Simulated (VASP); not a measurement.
Set up this calculation in VASP 6.6.1, as the native input.

```
Task                   : single point
Functional             : PBE
Potentials or basis    : VASP PAW PBE potentials, release 64 (Cr_pv)
Cutoff                 : 520 eV
k mesh                 : 14 × 14 × 1
Occupations            : fermi-dirac, width 0.1 eV
Spin                   : collinear spin, ferromagnetic start
Starting moments       : [2.0, 2.0, 2.0] μB
Dipole correction      : yes
Further INCAR settings : ALGO = Normal; EDIFF = 1e-07; NBANDS = 29
```

The structure of Cr lies in POSCAR:

```
Cr
1.0
    2.8486260734      0.0000000000      0.0000000000
    0.0000000000      2.8486260734      0.0000000000
    0.0000000000      0.0000000000     18.8486000000
Cr
3
Direct
    0.0000000000      0.0000000000      0.4221599948
    0.5000000000      0.5000000000      0.4999999990
    0.0000000000      0.0000000000      0.5778400062
```

The input as run:

INCAR

```
ALGO     = Normal         # electronic algorithm
DIPOL    = 0.5 0.5 0.500
EDIFF    = 1E-7           # SCF threshold, eV
ENCUT    = 520            # plane-wave cutoff, eV
GGA      = PE             # functional
IDIPOL   = 3            
ISIF     = 2              # what is computed and relaxed
ISMEAR   = -1             # smearing method
ISPIN    = 2              # spin polarisation
LASPH    = T              # aspherical terms in the spheres
LCHARG   = T              # write CHGCAR
LDIPOL   = T            
LELF     = T              # ELF
LMAXMIX  = 4              # l up to which the mixer works
LORBIT   = 11             # projections on sites
LREAL    = F              # projectors in reciprocal space
LVACPOTAV= T            
LVHAR    = T            
LWAVE    = F              # write WAVECAR
MAGMOM   = 2 2 2          # initial moments
NBANDS   = 29             # bands
NELM     = 150            # most SCF steps
PREC     = Accurate       # precision mode
SIGMA    = 0.1            # smearing width, eV
```

KPOINTS

```
k-points
0
Gamma
  14 14 1
```

Potentials or basis: VASP PAW PBE potentials, release 64 (Cr_pv).

Launch:

```sh
$ cat potpaw_PBE.64/Cr_pv/POTCAR > POTCAR
$ mpirun -np 1 vasp_std > vasp.out
```

Results of the run:

The largest force is 0.027 eV/Å and the net moment is 4.48 μB per cell. The site moments are Cr +2.93, -1.98 (each value once) μB and the valence electrons inside the program's atomic spheres are Cr 10.74, 11.01 (each value once).

Run time: 4.6 min on 1 thread of Intel(R) Xeon(R) 6975P-C (Granite Rapids) (shared host), peak memory 0.45 GiB.
